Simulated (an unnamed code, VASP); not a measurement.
## One calculation of As, two programs

```
CELL_PARAMETERS angstrom
-2.91181 2.87929 2.89865
2.91044 -2.88761 2.90634
5.82069 5.76723 -0.00999
ATOMIC_POSITIONS crystal
As 0.03297 0.03777 0.03585
As 0.53266 0.53730 0.53573
As 0.28733 0.78367 0.21363
As 0.78703 0.28329 0.71373
As 0.75138 0.17856 0.24935
As 0.25111 0.67821 0.74920
As 0.42890 0.50080 0.00121
As 0.92862 0.00040 0.50130
```

Change from the starting cell: cell x2, atoms moved at random (sigma 0.05 Å) and cell strained at random (1.5 %), then relaxed without symmetry.

Alike in both runs: functional PBE; k mesh 4 × 4 × 2; occupations gaussian, width 0.1 eV; no spin polarisation.

The unnamed code relaxed the structure, and its values are those at the end. VASP's run is a single point on that final structure, the one shown.

|  | VASP | unnamed code |
| --- | --- | --- |
| version | VASP 6.6.1 | unnamed code |
| potentials or method | VASP PAW PBE potentials, release 64 (As) | scalar-relativistic, plane waves, PAW |
| plane-wave cutoff (eV) | 520 | 420 |
| valence electrons in the cell | 40 | 120 |

|  | VASP | unnamed code | unnamed code less VASP |
| --- | --- | --- | --- |
| gap on the k mesh at the Fermi level (eV) | 1.09 | 1.10 | +0.006 |
| least direct gap on the mesh (eV) | 1.45 | 1.46 | +0.007 |
| pressure (GPa) | 0.2 | 0.0 | -0.24 |
| rms of the force components (eV/Å) | 0.031 | 0.016 | -0.0150 |

The functional is the same, so the differences come from potentials, cutoffs and numerics. VASP's potentials hold 40 valence electrons a cell and the unnamed code's 120, so a difference there can come from the potentials and not from the codes.

Run times:

|  | unnamed code | VASP |
| --- | --- | --- |
| wall time | 215 s | not given |
| run on | 1 thread | 1 core |
| processor | Intel Xeon at 2.5 GHz (Skylake/Cascade Lake) | AMD EPYC 9R45 (Zen 5) |
| launch command | `dft run input.yaml --threads 1 --pin off --max-ram 2560MiB --backend cpu --events-out ev --progress --plain --runs-dir out` | `mpirun -np 1 vasp_std > vasp.out` |

Each run was timed once on a host shared with other jobs, which can slow it. The unnamed code's time covers its whole relaxation, of 6 steps. The unnamed code was a development build.
